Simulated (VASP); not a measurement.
# TiO2 (C2/c) in VASP: further runs

Runs on TiO2. Level: LDA. Tasks: single point.

All numbers are computed with VASP 6.6.1; they aren't measurements. Logs are shortened: lines on timing, memory, paths and dates and some standing lists are left out, and cuts for length are marked.

**1. The cell of the first run**

The typed cell holds 6 atoms: a = 3.742 Å, b = 3.742 Å, c = 5.416 Å, α = 110.15°, β = 110.15°, γ = 90.00°.

**2. Single point, LDA**

INCAR

```
PREC = Accurate
ENCUT = 600
EDIFF = 1E-6
ISMEAR = 0
SIGMA = 0.1
LREAL = False
LASPH = True
NELM = 120
ALGO = Normal
ISIF = 2
LWAVE = False
LCHARG = False
GGA = CA
NBANDS = 33
GGA_COMPAT = False
```

KPOINTS

```
regular mesh
0
Gamma
  6 6 4
```

POSCAR

```
TiO2
1.0
    2.6458455624     -2.6457496547     -0.0177459330
    2.6458455624      2.6457496547     -0.0177459330
   -2.6064111199      0.0000000000      4.7477540171
Ti O
2 4
Direct
    0.1254033506      0.8745966494      0.2500000000
    0.8745966494      0.1254033506      0.7500000000
    0.3327956832      0.0831039946      0.6658979165
    0.6672043168      0.9168960054      0.3341020835
    0.9168960054      0.6672043168      0.8341020835
    0.0831039946      0.3327956832      0.1658979165
```

Potentials or basis: VASP PAW LDA potentials, release 64 (Ti_sv, O).

On the command line:

```console
$ cat potpaw_LDA.64/Ti_sv/POTCAR potpaw_LDA.64/O/POTCAR > POTCAR
$ mpirun -np 1 vasp_std > vasp.out
```

OUTCAR:

```text
PREC = Accurate
   ENCUT = 600
   EDIFF = 1E-6
   ISMEAR = 0
   LREAL = False
   LASPH = True
   NELM = 120
   ISIF = 2
   GGA = CA

 ion  position               nearest neighbor table
   1  0.125  0.875  0.250-   4 1.91   6 1.91   6 1.91   4 1.91   3 1.97   5 1.97
   2  0.875  0.125  0.750-   5 1.91   3 1.91   5 1.91   3 1.91   6 1.97   4 1.97
   3  0.333  0.083  0.666-   2 1.91   2 1.91   1 1.97
   4  0.667  0.917  0.334-   1 1.91   1 1.91   2 1.97
   5  0.917  0.667  0.834-   2 1.91   2 1.91   1 1.97
   6  0.083  0.333  0.166-   1 1.91   1 1.91   2 1.97

  LATTYP: Found a base centered monoclinic cell.
 ALAT       =     5.2918101471
 B/A-ratio  =     0.9999412606
 C/A-ratio  =     1.0234943257
 COS(beta)  =    -0.4870990319

  Lattice vectors:

 A1 = (   2.6458455624,  -2.6457496547,  -0.0177459330)
 A2 = (   2.6458455624,   2.6457496547,  -0.0177459330)
 A3 = (  -2.6064111199,   0.0000000000,   4.7477540171)

Analysis of symmetry for initial positions (statically):
=====================================================================
 Subroutine PRICEL returns:
 Original cell was already a primitive cell.

 Routine SETGRP: Setting up the symmetry group for a
 base centered monoclinic supercell.

 Subroutine GETGRP returns: Found  4 space group operations
 (whereof  2 operations were pure point group operations)
 out of a pool of  4 trial point group operations.

The static configuration has the point symmetry S_2 .
 The point group associated with its full space group is C_2h.

Analysis of symmetry for dynamics (positions and initial velocities):
=====================================================================
 Subroutine PRICEL returns:
 Original cell was already a primitive cell.

 Routine SETGRP: Setting up the symmetry group for a
 base centered monoclinic supercell.

 Subroutine GETGRP returns: Found  4 space group operations
 (whereof  2 operations were pure point group operations)
 out of a pool of  4 trial point group operations.

The dynamic configuration has the point symmetry S_2 .
 The point group associated with its full space group is C_2h.

 Subroutine INISYM returns: Found  4 space group operations
 (whereof  2 operations are pure point group operations),
 and found     1 'primitive' translations

----------------------------------------------------------------------------------------

                                     Primitive cell

  volume of cell :      66.2261

  direct lattice vectors                    reciprocal lattice vectors
     2.645845562 -2.645749655 -0.017745933     0.189673892 -0.188982355  0.104126739
     2.645845562  2.645749655 -0.017745933     0.189673892  0.188982355  0.104126739
    -2.606411120  0.000000000  4.747754017     0.001417908  0.000000000  0.211404308

  length of vectors
     3.741764944  3.741764944  5.416137658     0.287285387  0.287285387  0.211409063

  position of ions in fractional coordinates (direct lattice)
     0.125403351  0.874596649  0.250000000
     0.874596649  0.125403351  0.750000000
     0.332795683  0.083103995  0.665897917
     0.667204317  0.916896005  0.334102083
     0.916896005  0.667204317  0.834102083
     0.083103995  0.332795683  0.165897917

  ion indices of the primitive-cell ions
   primitive index   ion index
                 1           1
                 2           2
                 3           3
                 4           4
                 5           5
                 6           6

----------------------------------------------------------------------------------------

 KPOINTS: regular mesh

Automatic generation of k-mesh.
 Grid dimensions read from file:
 generate k-points for:    6    6    4

 Generating k-lattice:

  Cartesian coordinates                     Fractional coordinates (reciprocal lattice)
     0.031612315 -0.031497059  0.017354456     0.166666667 -0.000000000  0.000000000
     0.031612315  0.031497059  0.017354456    -0.000000000  0.166666667  0.000000000
     0.000354477  0.000000000  0.052851077    -0.000000000 -0.000000000  0.250000000

  Length of vectors
     0.047880898  0.047880898  0.052852266

  Shift w.r.t. Gamma in fractional coordinates (k-lattice)
     0.000000000  0.000000000  0.000000000

 Subroutine IBZKPT returns following result:
 ===========================================

 Found     47 irreducible k-points:

 Following reciprocal coordinates:
            Coordinates               Weight
  0.000000  0.000000  0.000000      1.000000
  0.166667  0.000000 -0.000000      4.000000
  0.333333 -0.000000  0.000000      4.000000
  0.500000 -0.000000  0.000000      2.000000
  0.166667  0.166667 -0.000000      2.000000
  0.333333  0.166667  0.000000      4.000000
[... 16 lines left out ...]
 -0.333333  0.166667  0.250000      4.000000
 -0.166667  0.166667  0.250000      4.000000
 [... further k-points ...]
   k-points           NKPTS =     47   k-points in BZ     NKDIM =     47   number of bands    NBANDS=     33
   number of dos      NEDOS =    301   number of ions     NIONS =      6
   total plane-waves  NPLWV =  43200
   dimension x,y,z NGX =    30 NGY =   30 NGZ =   48
   dimension x,y,z NGXF=    60 NGYF=   60 NGZF=   96
   ions per type =               2   4
   NGX,Y,Z   is equivalent  to a cutoff of  13.33, 13.33, 14.73 a.u.
   NGXF,Y,Z  is equivalent  to a cutoff of  26.66, 26.66, 29.47 a.u.
 SYSTEM =  unknown system
   PREC   = accura    normal or accurate (medium, high low for compatibility)
   ISTART =      0    job   : 0-new  1-cont  2-samecut
   ICHARG =      2    charge: 1-file 2-atom 10-const
   ISPIN  =      1    spin polarized calculation?
   LNONCOLLINEAR =      F non collinear calculations
   LSORBIT =      F    spin-orbit coupling
   LASPH  =      T    aspherical Exc in radial PAW
   ENCUT  =  600.0 eV  44.10 Ry    6.64 a.u.   7.47  7.47 10.82*2*pi/ulx,y,z
   NELM   =    120;   NELMIN=  2; NELMDL= -5     # of ELM steps
   EDIFF  = 0.1E-05   stopping-criterion for ELM
   LREAL  =      F    real-space projection
   EDIFFG = 0.1E-04   stopping-criterion for IOM
   NSW    =      0    number of steps for IOM
   IBRION =     -1    ionic relax: 0-MD 1-quasi-New 2-CG
   NFREE  =      0    steps in history (QN), initial steepest desc. (CG)
   ISIF   =      2    stress and relaxation
   ISYM   =      2    0-nonsym 1-usesym 2-fastsym
   POTIM  = 0.5000    time-step for ionic-motion
   TEBEG  =    0.0;   TEEND  =   0.0 temperature during run
   PSTRESS=    0.0 pullay stress
   NELECT =      48.0000    total number of electrons
   NUPDOWN=      -1.0000    fix difference up-down
   EMIN   =  10.00;   EMAX   =-10.00  energy-range for DOS
   EFERMI =   0.00;   METHOD = LEGACY
   ISMEAR =     0;   SIGMA  =   0.10  broadening in eV -4-tet -1-fermi 0-gaus
   EFERMI_NEDOS =   21; number of points for ismear=-14 and -15
   IALGO  =     38    algorithm
   IMIX   =      4    mixing-type and parameters
     AMIX     =   0.40;   BMIX     =  1.00
     AMIX_MAG =   1.60;   BMIX_MAG =  1.00
  volume/ion in A,a.u.               =      11.04        74.49
  Fermi-wavevector in a.u.,A,eV,Ry     =   1.470547  2.778930 29.422696  2.162507
  Thomas-Fermi vector in A             =   2.585790
   LORBIT       =      0    0 simple, 1 ext, 2 COOP (PROOUT), +10 PAW based schemes
   GGA     = CA    functional components
   LHFCALC =     F    Hartree Fock is set to
   AEXX    =    0.0000 exact exchange contribution
   IVDW    =     0    specifies the selected vdW correction
   LEPSILON=     F    determine dielectric tensor
   LRPA    =     F    only Hartree local field effects (RPA)
 non-spin polarized calculation
 Gauss-broadening in eV      SIGMA  =   0.10
  energy-cutoff  :      600.00
  volume of cell :       66.23
 maximum number of plane-waves:      2258
 NGX is ok and might be reduce to    30

 number of electron      48.0000010 magnetization

 Free energy of the ion-electron system (eV)
  ---------------------------------------------------
  ext. energy  EPLUGINS =         0.00000000
  ---------------------------------------------------
  free energy    TOTEN  =       -58.84608163 eV

  energy without entropy =      -58.84608163  energy(sigma->0) =      -58.84608163

 E-fermi :   3.8445     XC(G=0): -11.4868

 val. band max:        3.3174367002   @ k =   0.5000   0.5000   0.0000
 cond. band min:       5.4215921882   @ k =   0.0000   0.0000   0.0000
 fundamental gap:      2.1041554880
 Fermi energy:         3.8444847469

 k-point     1 :       0.0000    0.0000    0.0000
  band No.  band energies     occupation
      1     -52.1941      2.00000
      2     -52.1209      2.00000
      3     -29.1192      2.00000
      4     -28.8423      2.00000
      5     -28.8423      2.00000
      6     -28.7599      2.00000
[... 25 lines left out ...]
     32       8.9493      0.00000
     33       9.6468      0.00000

 k-point     2 :       0.1667    0.0000   -0.0000
  band No.  band energies     occupation
      1     -52.1898      2.00000
      2     -52.1238      2.00000
      3     -29.1105      2.00000
      4     -28.8814      2.00000
      5     -28.8451      2.00000
      6     -28.7759      2.00000
[... 25 lines left out ...]
     32       9.2474      0.00000
     33       9.5703      0.00000
[... 754 lines left out ...]
     32      10.1711      0.00000
     33      10.3864      0.00000

 k-point    24 :      -0.1667    0.1667    0.2500
  band No.  band energies     occupation
      1     -52.1785      2.00000
      2     -52.1337      2.00000
      3     -29.0631      2.00000
      4     -28.9177      2.00000
      5     -28.8734      2.00000
      6     -28.7850      2.00000
[... 25 lines left out ...]
     32       9.7473      0.00000
     33      10.0026      0.00000

 [... further k-points ...]

------------------------ aborting loop because EDIFF is reached ----------------------------------------

  FORCE on cell =-STRESS in cart. coord.  units (eV):
  Direction    XX          YY          ZZ          XY          YZ          ZX
  --------------------------------------------------------------------------------------
  -------------------------------------------------------------------------------------
  Total        0.2432092      0.2474858      0.2733790      0.0000000      0.0000000     -0.0367720
  in kB        5.8838453      5.9873058      6.6137283      0.0000000      0.0000000     -0.8896064
  external PRESSURE =       6.1616265 kB  Pullay stress =       0.0000000 kB

 VOLUME and BASIS-vectors are now :
 -----------------------------------------------------------------------------
  energy-cutoff  :      600.00
  volume of cell :       66.23
      direct lattice vectors                 reciprocal lattice vectors
     2.645845562 -2.645749655 -0.017745933     0.189673892 -0.188982355  0.104126739
     2.645845562  2.645749655 -0.017745933     0.189673892  0.188982355  0.104126739
    -2.606411120  0.000000000  4.747754017     0.001417908  0.000000000  0.211404308

 POSITION                                       TOTAL-FORCE (eV/Angst)
 -----------------------------------------------------------------------------------
      1.99424      1.98218      1.16919         0.000000      0.001103      0.000000
      0.69104     -1.98218      3.54307         0.000000     -0.001103      0.000000
     -0.63520     -0.66062      3.15414        -0.000104      0.002405      0.027747
      3.32048      0.66062      1.55812         0.000104     -0.002405     -0.027747
      2.01727     -0.66062      3.93200         0.000104      0.002405     -0.027747
      0.66801      0.66062      0.78026        -0.000104     -0.002405      0.027747
 -----------------------------------------------------------------------------------
    total drift:                               -0.000000      0.000000      0.000000

  FREE ENERGIE OF THE ION-ELECTRON SYSTEM (eV)
  ---------------------------------------------------
  free  energy   TOTEN  =       -58.8460816344 eV

  energy  without entropy=      -58.8460816344  energy(sigma->0) =      -58.84608163
```

Run time: 2.2 min. Hardware: 1 thread of Intel Xeon 8481C, shared host; peak memory 0.23 GiB.

Results:

```
Free energy            : -58.8461 eV
Pressure               : 0.6 GPa
Largest force          : 0.028 eV/Å
Band gap on the k mesh : 2.10 eV (least direct gap 2.41 eV)
```

Forces in eV/Å, atoms in the order of the input:
```
Ti   0.000  0.001  0.000
Ti   0.000 -0.001  0.000
O    0.000  0.002  0.028
O    0.000 -0.002 -0.028
O    0.000  0.002 -0.028
O    0.000 -0.002  0.028
```

Stress tensor (GPa, compression positive):
```
 0.59  0.00 -0.09
 0.00  0.60  0.00
-0.09  0.00  0.66
```

A k mesh can miss the band edges.

**3. Single point, LDA**

This run uses another cell than the first one, of 11.71 Å³/atom.

INCAR

```
SYSTEM = TiO2
PREC     = Accurate       ! precision mode
ENCUT    = 600            ! plane-wave cutoff, eV
EDIFF    = 1E-6           ! SCF threshold, eV
ISMEAR   = 0              ! smearing method
SIGMA    = 0.1            ! smearing width, eV
LREAL    = .False.        ! projectors in reciprocal space
LASPH    = .True.         ! aspherical terms in the spheres
NELM     = 120            ! most SCF steps
ALGO     = Normal         ! electronic algorithm
ISIF     = 2              ! what is computed and relaxed
LWAVE    = .False.        ! write WAVECAR
LCHARG   = .False.        ! write CHGCAR
GGA      = CA             ! functional
NBANDS   = 33             ! bands
GGA_COMPAT= .False.
```

KPOINTS

```
regular mesh
0
Gamma
  6 6 4
  0 0 0
```

POSCAR

```
TiO2
1.0
    2.7060340000     -2.7066550000      0.0000000000
    2.7060340000      2.7066550000      0.0000000000
   -2.6335310000      0.0000000000      4.7966370000
Ti O
2 4
Direct
    0.1341100000      0.8658900000      0.2500000000
    0.8658900000      0.1341100000      0.7500000000
    0.3312210000      0.0887550000      0.6671490000
    0.6687790000      0.9112450000      0.3328510000
    0.9112450000      0.6687790000      0.8328510000
    0.0887550000      0.3312210000      0.1671490000
```

Potentials or basis: VASP PAW LDA potentials, release 64 (Ti_sv, O).

On the command line:

```console
$ cat potpaw_LDA.64/Ti_sv/POTCAR potpaw_LDA.64/O/POTCAR > POTCAR
$ mpirun -np 1 vasp_std > vasp.out
```

Wall time 1.9 min (1 thread of Intel Xeon 8481C, shared host); peak memory 0.25 GiB.

Results (log left out):

```
Free energy            : -58.6928 eV
Pressure               : -12.2 GPa
Largest force          : 0.315 eV/Å
Band gap on the k mesh : 1.95 eV (least direct gap 2.28 eV)
```

Forces on the atoms (eV/Å):
```
Ti   0.000  0.066  0.000
Ti   0.000 -0.066  0.000
O    0.012 -0.045 -0.312
O   -0.012  0.045  0.312
O   -0.012 -0.045  0.312
O    0.012  0.045 -0.312
```

Stress tensor (GPa, compression positive):
```
-12.23   0.00  -0.42
  0.00 -12.26   0.00
 -0.42   0.00 -11.97
```

Levels at points of the mesh, in eV from the valence-band top:
```csv
k point,band 20,band 21,band 22,band 23,band 24,band 25,band 26,band 27,band 28,band 29
"(0.00, 0.00, 0.00)",-0.81,-0.78,-0.72,-0.45,-0.44,1.95,2.69,3.73,3.74,3.79
"(0.50, 0.00, 0.00)",-1.98,-1.89,-0.92,-0.88,-0.62,3.11,3.27,3.31,3.55,4.05
"(0.50, 0.50, 0.00)",-2.44,-2.20,-1.89,-0.01,0.00,3.14,3.18,3.46,3.80,4.64
"(0.00, 0.00, 0.50)",-1.35,-1.25,-1.25,-0.13,-0.13,2.31,2.31,3.56,3.56,4.00
"(0.50, 0.00, 0.50)",-1.92,-1.88,-0.91,-0.88,-0.62,2.97,3.38,3.40,3.44,4.13
"(0.50, 0.50, 0.50)",-2.58,-2.05,-2.05,-0.02,-0.02,3.16,3.16,3.64,3.64,4.67
```

Caveat: the cell stands under tension. A k mesh can miss the band edges.
